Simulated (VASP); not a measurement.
# Zn2HS2 in VASP: a series of runs

Zn2HS2 is run at these levels: r2SCAN; tasks: single point.

Everything below comes from runs of VASP 6.6.1. Logs are shortened: lines on timing, memory, paths and dates and some standing lists are left out, and cuts for length are marked.

### 1 The cell of the first run

The cell holds a slab with vacuum, 5 atoms: a = 3.821 Å, b = 3.821 Å, c = 23.053 Å, α = 90.00°, β = 90.00°, γ = 90.00°.

### 2 Single point, r2SCAN

File POSCAR:

```
Zn2HS2
1.0
    3.8212050000      0.0000000000      0.0000000000
    0.0000000000      3.8212050000      0.0000000000
    0.0000000000      0.0000000000     23.0529999517
Zn S H
2 2 1
Direct
    0.0000000000      0.5000000000      0.4446709758
    0.5000000000      1.0000000000      0.5618791471
    0.0000000000      0.0000000000      0.3860668902
    0.5000000000      0.5000000000      0.5032750615
    0.5000000000      1.0000000000      0.6277993044
```

File INCAR.step1:

```
PREC = Accurate ; ENCUT = 440
ISMEAR = 1 ; SIGMA = 0.1
LREAL = F ; LASPH = T
NELM = 120 ; LDIPOL = T
IDIPOL = 3 ; DIPOL = 0.5 0.5 0.505
NBANDS = 26 ; GGA = PE
ALGO = Normal ; EDIFF = 1E-5
LWAVE = T ; LCHARG = F
GGA_COMPAT = F ; NELMDL = -8
```

File INCAR.step2:

```
PREC = Accurate ; ENCUT = 440
EDIFF = 1E-6 ; ISMEAR = 1
SIGMA = 0.1 ; LREAL = F
LASPH = T ; NELM = 120
ALGO = Normal ; ISIF = 2
LWAVE = F ; LCHARG = F
LDIPOL = T ; IDIPOL = 3
DIPOL = 0.5 0.5 0.505 ; METAGGA = R2SCAN
LMIXTAU = T ; NBANDS = 26
ISTART = 1 ; GGA_COMPAT = F
```

File KPOINTS:

```
Automatic mesh
0
Gamma
  4 4 1
```

Potentials or basis: VASP PAW PBE potentials, release 64 (Zn, S, H).

On the command line:

```
$ cat potpaw_PBE.64/Zn/POTCAR potpaw_PBE.64/S/POTCAR potpaw_PBE.64/H/POTCAR > POTCAR
$ cp INCAR.step1 INCAR
$ mpirun -np 1 vasp_std > vasp.out
$ cp INCAR.step2 INCAR
$ mpirun -np 1 vasp_std > vasp.out
```

OUTCAR:

```text
PREC = Accurate
   ENCUT = 440
   EDIFF = 1E-6
   ISMEAR = 1
   LREAL = F
   LASPH = T
   NELM = 120
   ISIF = 2
   METAGGA = R2SCAN
   ISTART = 1

 ion  position               nearest neighbor table
   1  0.000  0.500  0.445-   3 2.34   3 2.34   4 2.34   4 2.34
   2  0.500  0.000  0.562-   5 1.52   4 2.34   4 2.34
   3  0.000  0.000  0.386-   1 2.34   1 2.34
   4  0.500  0.500  0.503-   2 2.34   2 2.34   1 2.34   1 2.34
   5  0.500  0.000  0.628-   2 1.52

  LATTYP: Found a simple tetragonal cell.
 ALAT       =     3.8212050000
 C/A-ratio  =     6.0329136887

  Lattice vectors:

 A1 = (   3.8212050000,   0.0000000000,   0.0000000000)
 A2 = (   0.0000000000,   3.8212050000,   0.0000000000)
 A3 = (   0.0000000000,   0.0000000000,  23.0529999517)

Analysis of symmetry for initial positions (statically):
=====================================================================
 Subroutine PRICEL returns:
 Original cell was already a primitive cell.

 Routine SETGRP: Setting up the symmetry group for a
 simple tetragonal supercell.

 Subroutine GETGRP returns: Found  4 space group operations
 (whereof  4 operations were pure point group operations)
 out of a pool of 16 trial point group operations.

The static configuration has the point symmetry C_2v.

Analysis of symmetry for dynamics (positions and initial velocities):
=====================================================================
 Subroutine PRICEL returns:
 Original cell was already a primitive cell.

 Routine SETGRP: Setting up the symmetry group for a
 simple tetragonal supercell.

 Subroutine GETGRP returns: Found  4 space group operations
 (whereof  4 operations were pure point group operations)
 out of a pool of 16 trial point group operations.

The dynamic configuration has the point symmetry C_2v.

 Subroutine INISYM returns: Found  4 space group operations
 (whereof  4 operations are pure point group operations),
 and found     1 'primitive' translations

----------------------------------------------------------------------------------------

                                     Primitive cell

  volume of cell :     336.6109

  direct lattice vectors                    reciprocal lattice vectors
     3.821205000  0.000000000  0.000000000     0.261697554  0.000000000  0.000000000
     0.000000000  3.821205000  0.000000000     0.000000000  0.261697554  0.000000000
     0.000000000  0.000000000 23.052999952     0.000000000  0.000000000  0.043378302

  length of vectors
     3.821205000  3.821205000 23.052999952     0.261697554  0.261697554  0.043378302

  position of ions in fractional coordinates (direct lattice)
     0.000000000  0.500000000  0.444670976
     0.500000000  0.000000000  0.561879147
     0.000000000  0.000000000  0.386066890
     0.500000000  0.500000000  0.503275061
     0.500000000  0.000000000  0.627799304

  ion indices of the primitive-cell ions
   primitive index   ion index
                 1           1
                 2           2
                 3           3
                 4           4
                 5           5

----------------------------------------------------------------------------------------

 KPOINTS: Automatic mesh

Automatic generation of k-mesh.
 Grid dimensions read from file:
 generate k-points for:    4    4    1

 Generating k-lattice:

  Cartesian coordinates                     Fractional coordinates (reciprocal lattice)
     0.065424388  0.000000000  0.000000000     0.250000000  0.000000000  0.000000000
     0.000000000  0.065424388  0.000000000     0.000000000  0.250000000  0.000000000
     0.000000000  0.000000000  0.043378302     0.000000000  0.000000000  1.000000000

  Length of vectors
     0.065424388  0.065424388  0.043378302

  Shift w.r.t. Gamma in fractional coordinates (k-lattice)
     0.000000000  0.000000000  0.000000000

 Subroutine IBZKPT returns following result:
 ===========================================

 Found      9 irreducible k-points:

 Following reciprocal coordinates:
            Coordinates               Weight
  0.000000  0.000000  0.000000      1.000000
  0.250000  0.000000  0.000000      2.000000
  0.000000  0.250000  0.000000      2.000000
  0.500000  0.000000  0.000000      1.000000
  0.000000  0.500000  0.000000      1.000000
  0.250000  0.250000  0.000000      4.000000
  0.500000  0.250000  0.000000      2.000000
 -0.250000  0.500000  0.000000      2.000000
  0.500000  0.500000  0.000000      1.000000
   k-points           NKPTS =      9   k-points in BZ     NKDIM =      9   number of bands    NBANDS=     26
   number of dos      NEDOS =    301   number of ions     NIONS =      5
   total plane-waves  NPLWV = 125440
   dimension x,y,z NGX =    28 NGY =   28 NGZ =  160
   dimension x,y,z NGXF=    56 NGYF=   56 NGZF=  320
   ions per type =               2   2   1
   NGX,Y,Z   is equivalent  to a cutoff of  12.18, 12.18, 11.54 a.u.
   NGXF,Y,Z  is equivalent  to a cutoff of  24.36, 24.36, 23.08 a.u.
[... 65 lines left out ...]
 fundamental gap:      0.0214548447
 Fermi energy:        -5.1186957841

 k-point     1 :       0.0000    0.0000    0.0000
  band No.  band energies     occupation
      1     -18.3669      2.00000
      2     -16.7407      2.00000
      3     -11.4975      2.00000
      4     -11.3745      2.00000
      5     -11.3697      2.00000
      6     -11.3438      2.00000
[... 18 lines left out ...]
     25       2.5406      0.00000
     26       2.5413      0.00000

 k-point     2 :       0.2500    0.0000    0.0000
  band No.  band energies     occupation
      1     -18.1736      2.00000
      2     -16.6692      2.00000
      3     -11.4362      2.00000
      4     -11.3592      2.00000
      5     -11.3369      2.00000
      6     -11.3080      2.00000
[... 18 lines left out ...]
     25       3.0746      0.00000
     26       3.2072      0.00000

 k-point     3 :       0.0000    0.2500    0.0000
  band No.  band energies     occupation
      1     -18.1710      2.00000
      2     -16.5993      2.00000
      3     -11.5064      2.00000
      4     -11.3781      2.00000
      5     -11.3431      2.00000
      6     -11.2302      2.00000
[... 18 lines left out ...]
     25       2.6091      0.00000
     26       2.8427      0.00000

 k-point     4 :       0.5000    0.0000    0.0000
  band No.  band energies     occupation
      1     -17.9546      2.00000
      2     -16.6055      2.00000
      3     -11.4020      2.00000
      4     -11.3433      2.00000
      5     -11.2944      2.00000
      6     -11.2512      2.00000
[... 18 lines left out ...]
     25       3.1716      0.00000
     26       3.8457      0.00000

 k-point     5 :       0.0000    0.5000    0.0000
  band No.  band energies     occupation
      1     -17.9516      2.00000
      2     -16.4532      2.00000
      3     -11.5490      2.00000
      4     -11.3456      2.00000
      5     -11.3139      2.00000
      6     -11.0939      2.00000
[... 18 lines left out ...]
     25       3.0857      0.00000
     26       3.4181      0.00000

 k-point     6 :       0.2500    0.2500    0.0000
  band No.  band energies     occupation
      1     -17.9938      2.00000
      2     -16.5145      2.00000
      3     -11.4965      2.00000
      4     -11.3440      2.00000
      5     -11.2660      2.00000
      6     -11.2138      2.00000
[... 18 lines left out ...]
     25       3.0071      0.00000
     26       3.3954      0.00000

 k-point     7 :       0.5000    0.2500    0.0000
  band No.  band energies     occupation
      1     -17.7973      2.00000
      2     -16.4307      2.00000
      3     -11.4887      2.00000
      4     -11.2759      2.00000
      5     -11.2389      2.00000
      6     -11.1964      2.00000
[... 18 lines left out ...]
     25       3.0044      0.00000
     26       4.5878      0.00000

 k-point     8 :      -0.2500    0.5000    0.0000
  band No.  band energies     occupation
      1     -17.7956      2.00000
      2     -16.3499      2.00000
      3     -11.5462      2.00000
      4     -11.3407      2.00000
      5     -11.2016      2.00000
      6     -11.0962      2.00000
[... 18 lines left out ...]
     25       3.4861      0.00000
     26       3.7508      0.00000

 k-point     9 :       0.5000    0.5000    0.0000
  band No.  band energies     occupation
      1     -17.6268      2.00000
      2     -16.2408      2.00000
      3     -11.5462      2.00000
      4     -11.3030      2.00000
      5     -11.1351      2.00000
      6     -11.1131      2.00000
[... 18 lines left out ...]
     25       3.1056      0.00000
     26       3.9399      0.00000

------------------------ aborting loop because EDIFF is reached ----------------------------------------

 vacuum level on the upper side and lower side of the slab       (xc-potential included)        -0.223         0.218

  FORCE on cell =-STRESS in cart. coord.  units (eV):
  Direction    XX          YY          ZZ          XY          YZ          ZX
  --------------------------------------------------------------------------------------
  -------------------------------------------------------------------------------------
  Total       -1.5676407     -2.8953030     -0.6298235      0.0000000      0.0000000      0.0000000
  in kB       -7.4615490    -13.7808649     -2.9977910      0.0000000      0.0000000      0.0000000
  external PRESSURE =      -8.0800683 kB  Pullay stress =       0.0000000 kB

 VOLUME and BASIS-vectors are now :
 -----------------------------------------------------------------------------
  energy-cutoff  :      440.00
  volume of cell :      336.61
      direct lattice vectors                 reciprocal lattice vectors
     3.821205000  0.000000000  0.000000000     0.261697554  0.000000000  0.000000000
     0.000000000  3.821205000  0.000000000     0.000000000  0.261697554  0.000000000
     0.000000000  0.000000000 23.052999952     0.000000000  0.000000000  0.043378302

 POSITION                                       TOTAL-FORCE (eV/Angst)
 -----------------------------------------------------------------------------------
      0.00000      1.91060     10.25100         0.000000      0.000000     -0.782985
      1.91060      0.00000     12.95300         0.000000      0.000000     -0.196724
      0.00000      0.00000      8.90000         0.000000      0.000000      0.538092
      1.91060      1.91060     11.60200         0.000000      0.000000      0.391368
      1.91060      0.00000     14.47266         0.000000      0.000000      0.050249
 -----------------------------------------------------------------------------------
    total drift:                                0.000000      0.000000      0.004594

  FREE ENERGIE OF THE ION-ELECTRON SYSTEM (eV)
  ---------------------------------------------------
  free  energy   TOTEN  =       -37.7429763595 eV

  energy  without entropy=      -37.7377238716  energy(sigma->0) =      -37.74122553

 vacuum level on the upper side and lower side of the slab         1.962         2.414
```

It took 19 min on 1 thread of Intel Xeon 8259CL, shared host; peak memory 0.42 GiB.

Results:

```
Free energy            : -37.7430 eV
Largest force          : 0.783 eV/Å
Band gap on the k mesh : zero (an odd number of electrons rules out a gap without spin polarisation)
```

Forces on the atoms (eV/Å):
```
Zn   0.000  0.000 -0.783
Zn   0.000  0.000 -0.197
S    0.000  0.000  0.538
S    0.000  0.000  0.391
H    0.000  0.000  0.050
```

Levels at points of the mesh, in eV from the Fermi level:
| k point | band 17 | band 18 | band 19 | band 20 | band 21 | band 22 |
| --- | --- | --- | --- | --- | --- | --- |
| (0.00, 0.00, 0.00) | -0.01 | 0.01 | 0.56 | 3.49 | 4.95 | 5.52 |
| (0.50, 0.00, 0.00) | -0.45 | -0.21 | -0.12 | 3.26 | 4.97 | 5.96 |
| (0.00, 0.50, 0.00) | -0.96 | -0.59 | 0.75 | 4.67 | 5.42 | 6.40 |
| (0.50, 0.50, 0.00) | -1.11 | -0.84 | -0.67 | 3.03 | 5.79 | 5.99 |

Caveat: the k points lie up to 0.41 Å⁻¹ apart, too coarse for converged energies and pressures of a metal; the PAW data sets were made with another functional, which shifts forces and pressure a little; an odd number of electrons without spin polarisation forces a metal; a magnetic or distorted state may lie lower.

### 3 Single point, r2SCAN

POSCAR: that of step 2 with these lines changed.

```diff
@@ -12,2 +12,2 @@
     0.5000000000      0.5000000000      0.5032750615
-    0.5000000000      1.0000000000      0.6277993044
+    1.0000000000      1.0000000000      0.5843600037
```

File INCAR.step1:

```
ALGO = Normal
DIPOL = 0.5 0.5 0.496
EDIFF = 1E-5
ENCUT = 440
GGA = PE
GGA_COMPAT = False
IDIPOL = 3
ISMEAR = 1
LASPH = True
LCHARG = False
LDIPOL = True
LREAL = False
LWAVE = True
NBANDS = 26
NELM = 120
NELMDL = -8
PREC = Accurate
SIGMA = 0.1
```

File INCAR.step2:

```
ALGO = Normal
DIPOL = 0.5 0.5 0.496
EDIFF = 1E-6
ENCUT = 440
GGA_COMPAT = False
IDIPOL = 3
ISIF = 2
ISMEAR = 1
ISTART = 1
LASPH = True
LCHARG = True
LDIPOL = True
LELF = True
LMIXTAU = True
LREAL = False
LVACPOTAV = True
LVHAR = True
LWAVE = False
METAGGA = R2SCAN
NBANDS = 26
NELM = 120
PREC = Accurate
SIGMA = 0.1
```

File KPOINTS:

```
k-points
0
Gamma
  4 4 1
```

Potentials or basis: VASP PAW PBE potentials, release 64 (Zn, S, H).

On the command line:

```
$ cat potpaw_PBE.64/Zn/POTCAR potpaw_PBE.64/S/POTCAR potpaw_PBE.64/H/POTCAR > POTCAR
$ cp INCAR.step1 INCAR
$ mpirun -np 1 vasp_std > vasp.out
$ cp INCAR.step2 INCAR
$ mpirun -np 1 vasp_std > vasp.out
```

Run time: 21 min. Hardware: 1 thread of Intel Xeon 8259CL, shared host; peak memory 0.42 GiB.

The run converged. Its results:

| Item | Value |
| --- | --- |
| Free energy | -37.5823 eV |
| Largest force | 0.583 eV/Å |
| Band gap on the k mesh | zero (an odd number of electrons rules out a gap without spin polarisation) |

Forces in eV/Å, atoms in the order of the input:
```
Zn   0.000  0.000 -0.579
Zn   0.000  0.000 -0.497
S    0.000  0.000  0.495
S    0.000  0.000  0.583
H    0.000  0.000 -0.002
```

Levels at points of the mesh, in eV from the Fermi level:
```csv
k point,band 15,band 16,band 17,band 18,band 19,band 20,band 21,band 22,band 23,band 24
"(0.00, 0.00, 0.00)",-1.56,-1.45,0.01,0.14,0.57,4.04,4.90,5.47,5.58,6.18
"(0.50, 0.00, 0.00)",-2.01,-1.00,-0.97,-0.11,-0.09,2.08,5.49,5.73,7.62,8.08
"(0.00, 0.50, 0.00)",-1.70,-1.58,-0.91,-0.39,0.75,4.48,5.93,6.56,6.92,7.04
"(0.50, 0.50, 0.00)",-2.51,-2.09,-2.06,-0.77,-0.72,2.26,5.64,5.80,5.81,7.91
```

Caveat: the k points lie up to 0.41 Å⁻¹ apart, too coarse for converged energies and pressures of a metal; the PAW data sets were made with another functional, which shifts forces and pressure a little; an odd number of electrons without spin polarisation forces a metal; a magnetic or distorted state may lie lower.

### 4 Single point, r2SCAN

POSCAR: that of step 3 with these lines changed.

```diff
@@ -12,2 +12,2 @@
     0.5000000000      0.5000000000      0.5032750615
-    1.0000000000      1.0000000000      0.5843600037
+    1.0000000000      1.5000000000      0.5992188659
```

File INCAR.step1:

```
SYSTEM = Zn2HS2
ALGO = Normal ; DIPOL = 0.5 0.5 0.499
EDIFF = 1E-5 ; ENCUT = 440
GGA = PE ; GGA_COMPAT = .FALSE.
IDIPOL = 3 ; ISMEAR = 1
LASPH = .TRUE. ; LCHARG = .FALSE.
LDIPOL = .TRUE. ; LREAL = .FALSE.
LWAVE = .TRUE. ; NBANDS = 26
NELM = 120 ; NELMDL = -8
PREC = Accurate ; SIGMA = 0.1
```

File INCAR.step2:

```
SYSTEM = Zn2HS2
ALGO = Normal ; DIPOL = 0.5 0.5 0.499
EDIFF = 1E-6 ; ENCUT = 440
GGA_COMPAT = .FALSE. ; IDIPOL = 3
ISIF = 2 ; ISMEAR = 1
ISTART = 1 ; LASPH = .TRUE.
LCHARG = .FALSE. ; LDIPOL = .TRUE.
LMIXTAU = .TRUE. ; LREAL = .FALSE.
LWAVE = .FALSE. ; METAGGA = R2SCAN
NBANDS = 26 ; NELM = 120
PREC = Accurate ; SIGMA = 0.1
```

File KPOINTS:

```
k-points
0
G
  4 4 1
  0 0 0
```

On the command line:

```
$ cat potpaw_PBE.64/Zn/POTCAR potpaw_PBE.64/S/POTCAR potpaw_PBE.64/H/POTCAR > POTCAR
$ cp INCAR.step1 INCAR
$ mpirun -np 1 vasp_std > vasp.out
$ cp INCAR.step2 INCAR
$ mpirun -np 1 vasp_std > vasp.out
```

Run time: 20 min. Hardware: 1 thread of Intel Xeon 8259CL, shared host; peak memory 0.42 GiB.

It converged, with:

| Quantity | Value |
| --- | --- |
| Free energy | -35.7024 eV |
| Largest force | 1.058 eV/Å |
| Band gap on the k mesh | zero (an odd number of electrons rules out a gap without spin polarisation) |

Forces in eV/Å, atoms in the order of the input:
```
Zn   0.000  0.000 -1.058
Zn   0.000  0.000 -0.405
S    0.000  0.000  0.722
S    0.000  0.000  0.739
H    0.000  0.000  0.002
```

Levels at points of the mesh, in eV from the Fermi level:
```
           k point  band 16  band 17  band 18  band 19  band 20  band 21  band 22  band 23
(0.00, 0.00, 0.00)    -1.86    -0.06    -0.05     0.50     2.76     4.06     5.03     5.63
(0.50, 0.00, 0.00)    -1.52    -1.11    -0.09    -0.07     1.69     4.97     5.03     6.33
(0.00, 0.50, 0.00)    -1.39    -1.02     0.06     0.73     0.82     4.86     6.71     6.85
(0.50, 0.50, 0.00)    -2.29    -0.87    -0.81    -0.11     1.97     2.12     5.31     6.11
```

Caveat: the k points lie up to 0.41 Å⁻¹ apart, too coarse for converged energies and pressures of a metal; the PAW data sets were made with another functional, which shifts forces and pressure a little; an odd number of electrons without spin polarisation forces a metal; a magnetic or distorted state may lie lower.

### 5 Summary

| cell | gap on the mesh (eV) | largest force (eV/Å) |
| --- | --- | --- |
| as given, atomic positions A | none | 0.78 |
| as given, atomic positions B | none | 0.58 |
| as given, atomic positions C | none | 1.06 |

Alike in all rows: task single point; level r2SCAN; potentials or basis VASP PAW PBE potentials, release 64 (Zn, S, H); no spin polarisation; k mesh 4 × 4 × 1; cutoff (eV) 440; smearing methfessel-paxton 0.1 eV.

Caveats: all runs use coarse meshes; the PAW data sets were made with another functional, which shifts forces and pressure a little; an odd number of electrons without spin polarisation forces a metal; a magnetic or distorted state may lie lower.

Total energies depend on the potentials used, so only differences within one code and one set of settings carry meaning.

The gap in the log of VASP goes by the Fermi energy; the results here count the filled bands.